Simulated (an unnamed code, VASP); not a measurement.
## SrO in VASP and in the unnamed code

```
CELL_PARAMETERS angstrom
3.54742 0.00000 0.00000
-1.77371 3.07215 0.00000
0.00000 0.00000 6.20923
ATOMIC_POSITIONS crystal
Sr 0.33333 0.66667 0.25000
Sr 0.66667 0.33333 0.75000
O 0.00000 0.00000 0.00000
O 0.00000 0.00000 0.50000
```

Alike in both runs: functional r2SCAN; k mesh 9 × 9 × 4; occupations gaussian, width 0.02 eV; no spin polarisation.

The unnamed code relaxed the structure, and its values are those at the end. VASP's run is a single point on that final structure, the one shown.

```csv
,VASP,unnamed code
version,VASP 6.6.1,unnamed code
potentials or method,"VASP PAW PBE potentials, release 64 (Sr_sv, O)","scalar-relativistic, plane waves, PAW"
plane-wave cutoff (eV),520,500
valence electrons in the cell,32,32
```

|  | VASP | unnamed code | unnamed code less VASP |
| --- | --- | --- | --- |
| gap on the k mesh at the Fermi level (eV) | 3.52 | 3.56 | +0.041 |
| least direct gap on the mesh (eV) | 3.70 | 3.69 | -0.011 |
| pressure (GPa) | 0.5 | 0.0 | -0.53 |

VASP's potentials were made for PBE, not for r2SCAN.

Time and hardware:

- unnamed code: 64 s of wall time on 2 threads of an AMD EPYC (Zen 3), started by `dft run input.yaml --threads 2 --pin off --max-ram 5120MiB --backend cpu --events-out ev --progress --plain --runs-dir out`.

Each run was timed once on a shared host, so it is rough. The unnamed code's time covers its whole relaxation, of 4 steps. The unnamed code was a development build. These times show the scale of the cost.
